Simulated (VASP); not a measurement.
Write the native input for VASP 6.6.1 that does the following.

| Item | Value |
| --- | --- |
| Task | single point |
| Functional | PBE |
| Potentials or basis | VASP PAW PBE potentials, release 64 (W_sv, Se) |
| Cutoff | 500 eV |
| k mesh | 6 × 6 × 6 |
| Occupations | gaussian, width 0.2 eV |
| Spin | no spin polarisation |
| Dipole correction | no |
| Further INCAR settings | ALGO = Normal; EDIFF = 1e-06; NBANDS = 24 |

The structure of W2Se lies in POSCAR:

```
W2Se
1.0
   -2.2202760703      2.2202760703      2.6952641131
    2.2202760703     -2.2202760703      2.6952641131
    2.2202760703      2.2202760703     -2.6952641131
W Se
2 1
Direct
    0.7500000000      0.2500000000      0.5000000000
    0.2500000000      0.7500000000      0.5000000000
    0.5000000000      0.5000000000      0.0000000000
```

The cell was generated, and may not be a known phase.

The input as run:

INCAR

```
SYSTEM = W2Se
  ALGO = Normal
  EDIFF = 1E-6
  ENCUT = 500
  GGA = PE
  GGA_COMPAT = .False.
  ISIF = 2
  ISMEAR = 0
  LASPH = .True.
  LCHARG = .False.
  LREAL = .False.
  LWAVE = .False.
  NBANDS = 24
  NELM = 120
  PREC = Accurate
  SIGMA = 0.2
```

KPOINTS

```
k-points
0
Gamma
  6 6 6
  0 0 0
```

Potentials or basis: VASP PAW PBE potentials, release 64 (W_sv, Se).

Launch:

```console
$ cat potpaw_PBE.64/W_sv/POTCAR potpaw_PBE.64/Se/POTCAR > POTCAR
$ mpirun -np 1 vasp_std > vasp.out
```

It gave:

- Pressure: 0.4 GPa
- Band gap on the k mesh: zero (bands 17 and 18 overlap by 2.79 eV)

Caveat: spin-orbit coupling is left out, which moves the levels of the heavy elements.

It took 44 s on 1 thread of Intel Xeon 8481C (shared host), peak memory 0.19 GiB.
